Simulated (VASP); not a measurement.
# CmAs (P6_3/mmc) in VASP: single point with PBEsol

Aim: the single point of CmAs with PBEsol.

Everything below comes from runs of VASP 6.6.1. Logs are shortened: lines on timing, memory, paths and dates and some standing lists are left out, and cuts for length are marked.

### 1 The cell of the first run

It takes space group P6_3/mmc (No. 194, hexagonal). The conventional cell has a = 4.750 Å, b = 4.750 Å, c = 6.620 Å, α = 90.00°, β = 90.00°, γ = 120.00°. Cm (site symmetry -6m2) has 6 As at 3.20 Å and 6 Cm at 4.30 Å within 4.3 Å. As (site symmetry -3m) has 6 Cm at 3.20 Å and 2 As at 3.31 Å within 4.2 Å.

### 2 Single point, PBEsol, collinear spin

INCAR reads:

```
PREC = Accurate
ENCUT = 520
EDIFF = 1E-6
ISMEAR = 0
SIGMA = 0.05
LREAL = False
LASPH = True
NELM = 150
ALGO = Normal
ISIF = 2
LWAVE = False
LCHARG = False
ISPIN = 2
MAGMOM = 7 7 0 0
LORBIT = 11
LMAXMIX = 6
GGA = PS
NBANDS = 35
```

KPOINTS reads:

```
regular mesh
0
Gamma
  6 6 4
```

POSCAR reads:

```
CmAs
1.0
    4.7498038010      0.0000000000      0.0000000000
   -2.3749019005      4.1134507547      0.0000000000
    0.0000000000      0.0000000000      6.6200636563
Cm As
2 2
Direct
    0.3333333333      0.6666666667      0.2500000000
    0.6666666667      0.3333333333      0.7500000000
    0.0000000000      0.0000000000      0.0000000000
    0.0000000000      0.0000000000      0.5000000000
```

Potentials or basis: VASP PAW PBE potentials, release 64 (Cm, As).

Run with:

```console
$ cat potpaw_PBE.64/Cm/POTCAR potpaw_PBE.64/As/POTCAR > POTCAR
$ mpirun -np 1 vasp_std > vasp.out
```

OUTCAR:

```text
PREC = Accurate
   ENCUT = 520
   EDIFF = 1E-6
   ISMEAR = 0
   LREAL = False
   LASPH = True
   NELM = 150
   ISIF = 2
   ISPIN = 2
   LORBIT = 11
   GGA = PS

 ion  position               nearest neighbor table
   1  0.333  0.667  0.250-   3 3.20   4 3.20   3 3.20   4 3.20   3 3.20   4 3.20
   2  0.667  0.333  0.750-   3 3.20   4 3.20   3 3.20   4 3.20   3 3.20   4 3.20
   3  0.000  0.000  0.000-   1 3.20   2 3.20   2 3.20   1 3.20   2 3.20   1 3.20
   4  0.000  0.000  0.500-   1 3.20   2 3.20   2 3.20   1 3.20   2 3.20   1 3.20

  LATTYP: Found a hexagonal cell.
 ALAT       =     4.7498038010
 C/A-ratio  =     1.3937551810

  Lattice vectors:

 A1 = (   4.7498038010,   0.0000000000,   0.0000000000)
 A2 = (  -2.3749019005,   4.1134507547,   0.0000000000)
 A3 = (   0.0000000000,   0.0000000000,   6.6200636563)

Analysis of symmetry for initial positions (statically):
=====================================================================
 Subroutine PRICEL returns:
 Original cell was already a primitive cell.

 Routine SETGRP: Setting up the symmetry group for a
 hexagonal supercell.

 Subroutine GETGRP returns: Found 24 space group operations
 (whereof 12 operations were pure point group operations)
 out of a pool of 24 trial point group operations.

The static configuration has the point symmetry D_3d.
 The point group associated with its full space group is D_6h.

Analysis of symmetry for dynamics (positions and initial velocities):
=====================================================================
 Subroutine PRICEL returns:
 Original cell was already a primitive cell.

 Routine SETGRP: Setting up the symmetry group for a
 hexagonal supercell.

 Subroutine GETGRP returns: Found 24 space group operations
 (whereof 12 operations were pure point group operations)
 out of a pool of 24 trial point group operations.

The dynamic configuration has the point symmetry D_3d.
 The point group associated with its full space group is D_6h.

Analysis of structural, dynamic, and magnetic symmetry:
=====================================================================
 Subroutine PRICEL returns:
 Original cell was already a primitive cell.

 Routine SETGRP: Setting up the symmetry group for a
 hexagonal supercell.

 Subroutine GETGRP returns: Found 24 space group operations
 (whereof 12 operations were pure point group operations)
 out of a pool of 24 trial point group operations.

The overall configuration has the point symmetry D_3d.
 The point group associated with its full space group is D_6h.

 Subroutine INISYM returns: Found 24 space group operations
 (whereof 12 operations are pure point group operations),
 and found     1 'primitive' translations

----------------------------------------------------------------------------------------

                                     Primitive cell

  volume of cell :     129.3434

  direct lattice vectors                    reciprocal lattice vectors
     4.749803801  0.000000000  0.000000000     0.210535012  0.121552446  0.000000000
    -2.374901900  4.113450755  0.000000000     0.000000000  0.243104892  0.000000000
     0.000000000  0.000000000  6.620063656     0.000000000  0.000000000  0.151055949

  length of vectors
     4.749803801  4.749803801  6.620063656     0.243104892  0.243104892  0.151055949

  position of ions in fractional coordinates (direct lattice)
     0.333333333  0.666666667  0.250000000
     0.666666667  0.333333333  0.750000000
     0.000000000  0.000000000  0.000000000
     0.000000000  0.000000000  0.500000000

  ion indices of the primitive-cell ions
   primitive index   ion index
                 1           1
                 2           2
                 3           3
                 4           4

----------------------------------------------------------------------------------------

 KPOINTS: regular mesh

Automatic generation of k-mesh.
 Grid dimensions read from file:
 generate k-points for:    6    6    4

 Generating k-lattice:

  Cartesian coordinates                     Fractional coordinates (reciprocal lattice)
     0.035089169  0.020258741  0.000000000     0.166666667  0.000000000  0.000000000
     0.000000000  0.040517482  0.000000000     0.000000000  0.166666667  0.000000000
     0.000000000  0.000000000  0.037763987     0.000000000  0.000000000  0.250000000

  Length of vectors
     0.040517482  0.040517482  0.037763987

  Shift w.r.t. Gamma in fractional coordinates (k-lattice)
     0.000000000  0.000000000  0.000000000

 Subroutine IBZKPT returns following result:
 ===========================================

 Found     21 irreducible k-points:

 Following reciprocal coordinates:
            Coordinates               Weight
  0.000000  0.000000  0.000000      1.000000
  0.166667  0.000000  0.000000      6.000000
  0.333333  0.000000  0.000000      6.000000
  0.500000  0.000000  0.000000      3.000000
  0.166667  0.166667  0.000000      6.000000
  0.333333  0.166667  0.000000     12.000000
[... 13 lines left out ...]
  0.333333  0.166667  0.500000     12.000000
  0.333333  0.333333  0.500000      2.000000
   k-points           NKPTS =     21   k-points in BZ     NKDIM =     21   number of bands    NBANDS=     35
   number of dos      NEDOS =    301   number of ions     NIONS =      4
   total plane-waves  NPLWV =  64800
   dimension x,y,z NGX =    36 NGY =   36 NGZ =   50
   dimension x,y,z NGXF=    72 NGYF=   72 NGZF=  100
   ions per type =               2   2
   NGX,Y,Z   is equivalent  to a cutoff of  12.60, 12.60, 12.56 a.u.
   NGXF,Y,Z  is equivalent  to a cutoff of  25.20, 25.20, 25.11 a.u.
 SYSTEM =  unknown system
   PREC   = accura    normal or accurate (medium, high low for compatibility)
   ISTART =      0    job   : 0-new  1-cont  2-samecut
   ICHARG =      2    charge: 1-file 2-atom 10-const
   ISPIN  =      2    spin polarized calculation?
   LNONCOLLINEAR =      F non collinear calculations
   LSORBIT =      F    spin-orbit coupling
   LASPH  =      T    aspherical Exc in radial PAW
   ENCUT  =  520.0 eV  38.22 Ry    6.18 a.u.   8.83  8.83 12.31*2*pi/ulx,y,z
   NELM   =    150;   NELMIN=  2; NELMDL= -5     # of ELM steps
   EDIFF  = 0.1E-05   stopping-criterion for ELM
   LREAL  =      F    real-space projection
   EDIFFG = 0.1E-04   stopping-criterion for IOM
   NSW    =      0    number of steps for IOM
   IBRION =     -1    ionic relax: 0-MD 1-quasi-New 2-CG
   NFREE  =      0    steps in history (QN), initial steepest desc. (CG)
   ISIF   =      2    stress and relaxation
   ISYM   =      2    0-nonsym 1-usesym 2-fastsym
   POTIM  = 0.5000    time-step for ionic-motion
   TEBEG  =    0.0;   TEEND  =   0.0 temperature during run
   PSTRESS=    0.0 pullay stress
   NELECT =      46.0000    total number of electrons
   NUPDOWN=      -1.0000    fix difference up-down
   EMIN   =  10.00;   EMAX   =-10.00  energy-range for DOS
[... 5 lines left out ...]
     AMIX     =   0.40;   BMIX     =  1.00
     AMIX_MAG =   1.60;   BMIX_MAG =  1.00
  volume/ion in A,a.u.               =      32.34       218.21
  Fermi-wavevector in a.u.,A,eV,Ry     =   1.159879  2.191854 18.304184  1.345320
  Thomas-Fermi vector in A             =   2.296467
   LORBIT       =     11    0 simple, 1 ext, 2 COOP (PROOUT), +10 PAW based schemes
   GGA     = PS    functional components
   LHFCALC =     F    Hartree Fock is set to
   AEXX    =    0.0000 exact exchange contribution
   IVDW    =     0    specifies the selected vdW correction
   LEPSILON=     F    determine dielectric tensor
   LRPA    =     F    only Hartree local field effects (RPA)
 spin polarized calculation
 Gauss-broadening in eV      SIGMA  =   0.05
  energy-cutoff  :      520.00
  volume of cell :      129.34
 maximum number of plane-waves:      3499
 NGX is ok and might be reduce to    36
   NGX = 17   NGY = 17   NGZ = 25

 number of electron      46.0000005 magnetization       7.2917372

 number of electron      46.0000004 magnetization      14.1559192

 Free energy of the ion-electron system (eV)
  ---------------------------------------------------
  ext. energy  EPLUGINS =         0.00000000
  ---------------------------------------------------
  free energy    TOTEN  =       -49.35764641 eV

  energy without entropy =      -49.35397638  energy(sigma->0) =      -49.35581139

 E-fermi :   5.8751     XC(G=0):  -9.6052

 val. band max:        5.8663970685   @ k =   0.0000   0.0000   0.2500
 cond. band min:       5.8869529206   @ k =   0.0000   0.0000   0.0000
 fundamental gap:      0.0205558521
 Fermi energy:         5.8750546355

 spin component 1

 k-point     1 :       0.0000    0.0000    0.0000
  band No.  band energies     occupation
      1     -46.8968      1.00000
      2     -46.8937      1.00000
      3     -16.7576      1.00000
      4     -16.6817      1.00000
      5     -16.6817      1.00000
      6     -16.6509      1.00000
[... 27 lines left out ...]
     34       6.5556      0.00000
     35       7.6358      0.00000

 k-point     2 :       0.1667    0.0000    0.0000
  band No.  band energies     occupation
      1     -46.8965      1.00000
      2     -46.8937      1.00000
      3     -16.7447      1.00000
      4     -16.6965      1.00000
      5     -16.6892      1.00000
      6     -16.6650      1.00000
[... 27 lines left out ...]
     34       7.2371      0.00000
     35       7.9340      0.00000
[... 682 lines left out ...]
     34       7.7618      0.00000
     35       7.9589      0.00000

 k-point    21 :       0.3333    0.3333    0.5000
  band No.  band energies     occupation
      1     -46.8948      1.00000
      2     -46.8948      1.00000
      3     -16.7372      1.00000
      4     -16.7372      1.00000
      5     -16.7128      1.00000
      6     -16.7128      1.00000
[... 27 lines left out ...]
     34       7.2672      0.00000
     35       8.7072      0.00000
 Fermi energy:         5.8750546355

 spin component 2

 k-point     1 :       0.0000    0.0000    0.0000
  band No.  band energies     occupation
      1     -43.2314      1.00000
      2     -43.2271      1.00000
      3     -14.1285      1.00000
      4     -13.9823      1.00000
      5     -13.9823      1.00000
      6     -13.9440      1.00000
[... 27 lines left out ...]
     34       7.5892      0.00000
     35       8.2057      0.00000

 k-point     2 :       0.1667    0.0000    0.0000
  band No.  band energies     occupation
      1     -43.2310      1.00000
      2     -43.2272      1.00000
      3     -14.1090      1.00000
      4     -14.0069      1.00000
      5     -13.9941      1.00000
      6     -13.9658      1.00000
[... 27 lines left out ...]
     34       8.3077      0.00000
     35       8.8868      0.00000
[... 682 lines left out ...]
     34       8.8069      0.00000
     35       9.1104      0.00000

 k-point    21 :       0.3333    0.3333    0.5000
  band No.  band energies     occupation
      1     -43.2286      1.00000
      2     -43.2286      1.00000
      3     -14.0740      1.00000
      4     -14.0740      1.00000
      5     -14.0399      1.00000
      6     -14.0399      1.00000
[... 27 lines left out ...]
     34       8.4052      0.00000
     35       9.7703      0.00000

------------------------ aborting loop because EDIFF is reached ----------------------------------------

  FORCE on cell =-STRESS in cart. coord.  units (eV):
  Direction    XX          YY          ZZ          XY          YZ          ZX
  --------------------------------------------------------------------------------------
  -------------------------------------------------------------------------------------
  Total      -11.7123672    -11.7123672     -6.0844356      0.0000000      0.0000000     -0.0000000
  in kB     -145.0811952   -145.0811952    -75.3679567      0.0000000      0.0000000     -0.0000000
  external PRESSURE =    -121.8434490 kB  Pullay stress =       0.0000000 kB

 VOLUME and BASIS-vectors are now :
 -----------------------------------------------------------------------------
  energy-cutoff  :      520.00
  volume of cell :      129.34
      direct lattice vectors                 reciprocal lattice vectors
     4.749803801  0.000000000  0.000000000     0.210535012  0.121552446  0.000000000
    -2.374901900  4.113450755  0.000000000     0.000000000  0.243104892  0.000000000
     0.000000000  0.000000000  6.620063656     0.000000000  0.000000000  0.151055949

 POSITION                                       TOTAL-FORCE (eV/Angst)
 -----------------------------------------------------------------------------------
     -0.00000      2.74230      1.65502         0.000000     -0.000000      0.000000
      2.37490      1.37115      4.96505        -0.000000      0.000000     -0.000000
      0.00000      0.00000      0.00000         0.000000      0.000000     -0.000000
      0.00000      0.00000      3.31003         0.000000      0.000000     -0.000000
 -----------------------------------------------------------------------------------
    total drift:                               -0.000000      0.000000     -0.000000

  FREE ENERGIE OF THE ION-ELECTRON SYSTEM (eV)
  ---------------------------------------------------
  free  energy   TOTEN  =       -49.3576464051 eV

  energy  without entropy=      -49.3539763823  energy(sigma->0) =      -49.35581139

 total charge

# of ion       s       p       d       f       tot
--------------------------------------------------
    1        2.143   6.185   0.575   7.040  15.943
    2        2.143   6.185   0.575   7.040  15.943
    3        1.231   1.462   0.016   0.000   2.708
    4        1.231   1.462   0.016   0.000   2.708
--------------------------------------------------
tot          6.746  15.294   1.181  14.080  37.301

 magnetization (x)

# of ion       s       p       d       f       tot
--------------------------------------------------
    1        0.022  -0.116   0.178   6.678   6.763
    2        0.022  -0.116   0.178   6.678   6.763
    3       -0.007  -0.079   0.004   0.000  -0.082
    4       -0.007  -0.079   0.004   0.000  -0.082
--------------------------------------------------
tot          0.030  -0.390   0.365  13.356  13.361
```

Run time: 3.8 min. Hardware: 1 thread of Intel Xeon 6975P-C (Granite Rapids), shared host; peak memory 0.39 GiB.

Results:

```
Free energy                                           : -49.3576 eV
Pressure                                              : -12.2 GPa
Net moment                                            : 14.16 μB per cell
Site moments                                          : Cm +6.76; As -0.08 μB
Valence electrons inside the program's atomic spheres : Cm 15.94; As 2.71
```

Stress tensor (GPa, compression positive):
```
-14.51   0.00   0.00
  0.00 -14.51   0.00
  0.00   0.00  -7.54
```

Caveat: the magnetic or orbital state may not be the lowest; the stress differs along the axes, from -15 to -8 GPa; the PAW data sets were made with another functional, which shifts forces and pressure a little; spin-orbit coupling is left out, which moves the levels of the heavy elements.
